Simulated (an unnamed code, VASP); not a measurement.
# Two plane-wave programs on Cd

```
Cd
1.0
     0.00000    2.41330    1.91423
     2.41330    0.00000    1.91423
     2.41330    2.41330    0.00000
Cd
1
Direct
  0.00000 0.00000 0.00000
```

Alike in both runs: task single point; functional PBE; k mesh 18 × 18 × 18; occupations gaussian, width 0.15 eV; no spin polarisation.

|  | VASP | unnamed code |
| --- | --- | --- |
| version | VASP 6.6.1 | unnamed code |
| potentials or method | VASP PAW PBE potentials, release 64 (Cd) | scalar-relativistic, plane waves, PAW |
| plane-wave cutoff (eV) | 520 | 420 |
| valence electrons in the cell | 12 | 20 |

```csv
,VASP,unnamed code,unnamed code less VASP
gap on the k mesh at the Fermi level (eV),none,none,-
pressure (GPa),2.0,1.8,-0.26
"traceless stress, the component that is largest in VASP (GPa)",1.63,1.63,+0.001
```

A gap of «none» marks a metal or a gap that the smearing closes. With one functional, cell and mesh, what is left measures potentials, basis and numerics. VASP's potentials hold 12 valence electrons a cell and the unnamed code's 20, so a difference there can come from the potentials and not from the codes.

Time and hardware:

- unnamed code: 7.9 s of wall time on 1 thread of an Arm Neoverse V2, started by `dft run input.yaml --threads 1 --pin off --max-ram 2048MiB --backend cpu --events-out ev --progress --plain --runs-dir out`.

Each run was timed once on a shared host, so it is rough. A run may also have computed things that aren't shown. The unnamed code was a development build. These times show the scale of the cost.
